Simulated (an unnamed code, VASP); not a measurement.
H6C2O in VASP and in the unnamed code

The input INCAR:

```
PREC = Accurate ; ENCUT = 520
EDIFF = 1E-7 ; ISMEAR = 0
SIGMA = 0.01 ; LREAL = F
LASPH = T ; NELM = 60
ALGO = Normal ; ISIF = 2
LWAVE = F ; LCHARG = T
GGA = PE ; IVDW = 12
LELF = T ; LVHAR = T
NBANDS = 20
```

The input KPOINTS:

```
Automatic mesh
0
Gamma
  1 1 1
```

Contents of POSCAR:

```
H6C2O
1.0
   12.0000000000      0.0000000000      0.0000000000
    0.0000000000     12.0000000000      0.0000000000
    0.0000000000      0.0000000000     11.7000000000
H C O
6 2 1
Direct
    0.4166537362      0.3827485039      0.5482479232
    0.4477890363      0.6172514961      0.5847791088
    0.3744071506      0.5554784047      0.4698586891
    0.5522492776      0.4655996164      0.4009480475
    0.6255928494      0.5283411480      0.5165626802
    0.5649139389      0.6127459169      0.4081436210
    0.4461658382      0.5445208376      0.5277634658
    0.5535078442      0.5370103767      0.4594937357
    0.4292251357      0.4488415215      0.5990519525
```

Input for the unnamed code:

```yaml
crystal:
  lattice:
    - [12.0, 0.0, 0.0]
    - [0.0, 12.0, 0.0]
    - [0.0, 0.0, 11.7]
  atoms:
    - { symbol: H, position: [0.4166537362, 0.3827485039, 0.5482479232] }
    - { symbol: H, position: [0.4477890363, 0.6172514961, 0.5847791088] }
    - { symbol: H, position: [0.3744071506, 0.5554784047, 0.4698586891] }
    - { symbol: H, position: [0.5522492776, 0.4655996164, 0.4009480475] }
    - { symbol: H, position: [0.6255928494, 0.528341148, 0.5165626802] }
    - { symbol: H, position: [0.5649139389, 0.6127459169, 0.408143621] }
    - { symbol: C, position: [0.4461658382, 0.5445208376, 0.5277634658] }
    - { symbol: C, position: [0.5535078442, 0.5370103767, 0.4594937357] }
    - { symbol: O, position: [0.4292251357, 0.4488415215, 0.5990519525] }
basis:
  ecutwfc: 420
kpoints:
  mp_grid: { grid: [1, 1, 1] }
hamiltonian:
  xc: pbe
  dispersion: d3bj
scf:
  occupations: { method: gaussian, width: 0.01 }
output:
  forces: true
  eigenvalues: true
```

Alike in both runs: task single point; functional PBE; dispersion D3(BJ); k mesh 1 × 1 × 1; occupations gaussian, width 0.01 eV; no spin polarisation.

```csv
,VASP,unnamed code
version,VASP 6.6.1,unnamed code
potentials or method,"VASP PAW PBE potentials, release 64 (H, C, O)","scalar-relativistic, plane waves, PAW"
plane-wave cutoff (eV),520,420
valence electrons in the cell,20,20
```

```csv
,VASP,unnamed code,unnamed code less VASP
gap on the k mesh at the Fermi level (eV),5.40,5.41,+0.006
rms of the force components (eV/Å),0.349,0.362,+0.0137
```

Atom by atom the forces differ by 0.038 eV/Å (rms over components).

Cost of the runs:

- unnamed code: 1.1 s of wall time on 8 threads of an Arm Neoverse V1, started by `dft run input.yaml --threads 8 --pin off --max-ram 16384MiB --backend cpu --events-out ev --progress --plain --runs-dir out`.

Each run was timed once on a host shared with other jobs, which can slow it. A run may also have computed things that aren't shown. The unnamed code was a development build.
